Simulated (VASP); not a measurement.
Set up this calculation in VASP 6.6.1, as the native input.

- Task: single point
- Functional: PBE
- Potentials or basis: VASP PAW PBE potentials, release 64 (Fe)
- Cutoff: 600 eV
- k mesh: 16 × 16 × 16
- Occupations: fermi-dirac, width 0.05 eV
- Spin: collinear spin, ferromagnetic start
- Starting moments: [4.5] μB
- Dipole correction: no
- Further INCAR settings: ALGO = Normal; EDIFF = 1e-06; NBANDS = 14

The structure of Fe lies in POSCAR:

```
Fe
1.0
   -1.4034456762      1.4034456762      1.4034456762
    1.4034456762     -1.4034456762      1.4034456762
    1.4034456762      1.4034456762     -1.4034456762
Fe
1
Direct
    0.0000000000      0.0000000000      0.0000000000
```

One way to write it, as run:

INCAR

```
SYSTEM = Fe
  PREC = Accurate
  ENCUT = 600
  EDIFF = 1E-6
  ISMEAR = -1
  SIGMA = 0.05
  LREAL = .False.
  LASPH = .True.
  NELM = 200
  ALGO = Normal
  ISIF = 2
  LWAVE = .False.
  LCHARG = .False.
  ISPIN = 2
  MAGMOM = 4.5
  LORBIT = 11
  LMAXMIX = 4
  GGA = PE
  NBANDS = 14
  GGA_COMPAT = .False.
```

KPOINTS

```
regular mesh
0
Gamma
  16 16 16
  0 0 0
```

Potentials or basis: VASP PAW PBE potentials, release 64 (Fe).

The run is started by

```bash
$ cat potpaw_PBE.64/Fe/POTCAR > POTCAR
$ mpirun -np 1 vasp_std > vasp.out
```

Results of the run:

- Pressure: 5.0 GPa
- Net moment: 2.13 μB per cell
- Site moments: Fe +2.12 μB
- Valence electrons inside the program's atomic spheres: Fe 7.33

Caveat: the cell stands under pressure.

It took 50 s on 1 thread of AMD EPYC (Zen 3) (shared host), peak memory 0.13 GiB.
